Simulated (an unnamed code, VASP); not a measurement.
**LuBeSi4 in VASP and in the unnamed code**

```
Lu Be Si
1.0
     3.64572    0.00000    0.00000
     0.00000    3.64572    0.00000
     0.00000    0.00000    7.41239
Lu Be Si
1 1 4
Cartesian
  0.0000 0.0000 3.7062
  1.8229 1.8229 0.0000
  0.0000 1.8229 5.9350
  1.8229 0.0000 5.9350
  0.0000 1.8229 1.4774
  1.8229 0.0000 1.4774
```

Alike in both runs: task relaxation of cell and atoms; functional PBE; k mesh 10 × 10 × 6; occupations gaussian, width 0.1 eV; no spin polarisation.

```csv
,VASP,unnamed code
version,VASP 6.6.1,unnamed code
potentials or method,"VASP PAW PBE potentials, release 64 (Lu, Be, Si)","scalar-relativistic, plane waves, PAW"
plane-wave cutoff (eV),600,420
valence electrons in the cell,43,43
```

VASP gave:

| Quantity | Value |
| --- | --- |
| gap on the k mesh at the Fermi level, each at its own relaxed structure (eV) | none |
| relaxed volume (Å³/atom) | 16.47 |
| relaxed length of the cell vector where the two differ most in proportion (Å) | 7.365 |

Question: Estimate the unnamed code's values.

Answer: gap on the k mesh at the Fermi level, each at its own relaxed structure (eV): none; relaxed volume (Å³/atom): 16.44; relaxed length of the cell vector where the two differ most in proportion (Å): 7.358.

A gap of «none» marks a metal or a gap that the smearing closes.

Spin-orbit coupling is off throughout.

Time and hardware:

|  | VASP | unnamed code |
| --- | --- | --- |
| wall time | not given | 65 s |
| run on | 1 core | 1 thread |
| processor | Intel Xeon Platinum 8488C (Sapphire Rapids) | Intel Xeon 6975P-C (Granite Rapids) |
| launch command | `mpirun -np 1 vasp_std > vasp.out` | `dft run input.yaml --threads 1 --pin off --max-ram 2560MiB --backend cpu --events-out ev --progress --plain --runs-dir out` |

Each run was timed once on a shared host, so it is rough. The unnamed code's time covers its whole relaxation, of 6 steps. The unnamed code was a development build. These times show the scale of the cost.
